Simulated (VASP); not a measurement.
Here is a VASP 6.6.1 calculation.

The input INCAR:

```
SYSTEM = La2O
PREC     = Accurate       ! precision mode
ENCUT    = 600            ! plane-wave cutoff, eV
EDIFF    = 1E-6           ! SCF threshold, eV
ISMEAR   = 0              ! smearing method
SIGMA    = 0.1            ! smearing width, eV
LREAL    = .FALSE.        ! projectors in reciprocal space
LASPH    = .TRUE.         ! aspherical terms in the spheres
NELM     = 100            ! most SCF steps
ALGO     = Normal         ! electronic algorithm
ISIF     = 4              ! what is computed and relaxed
LWAVE    = .FALSE.        ! write WAVECAR
LCHARG   = .FALSE.        ! write CHGCAR
GGA      = PE             ! functional
IBRION   = 2              ! ionic algorithm
NSW      = 50             ! ionic steps
EDIFFG   = -0.01          ! ionic threshold
```

Contents of KPOINTS:

```
Automatic mesh
0
G
  10 10 8
  0 0 0
```

POSCAR

```
La2O
1.0
    3.6024744930      0.0000000000      0.0000000000
    0.0000000000      3.6024744930      0.0000000000
    0.0000000000      0.0000000000      5.0452206992
La O
2 1
Direct
    0.5000000000      0.5000000000      0.5000000000
    0.0000000000      0.0000000000      0.0000000000
    0.0000000000      0.0000000000      0.5000000000
```

Potentials or basis: VASP PAW PBE potentials, release 64 (La, O).

Launch:

```console
$ cat potpaw_PBE.64/La/POTCAR potpaw_PBE.64/O/POTCAR > POTCAR
$ mpirun -np 1 vasp_std > vasp.out
```

Question: Predict the band gap on the k mesh.

Answer: Zero (bands 14 and 15 overlap by 2.29 eV).

Stress tensor (GPa, compression positive):
```
4.83 0.00 0.00
0.00 4.83 0.00
0.00 0.00 4.92
```

Caveat: spin-orbit coupling is left out, which moves the levels of the heavy elements.

The PBE cell relaxation behind this (3 atoms in its input) took 3.5 min of wall time on one MPI rank of Intel Xeon Platinum 8488C (Sapphire Rapids). The host was shared with other jobs, which can slow a run.
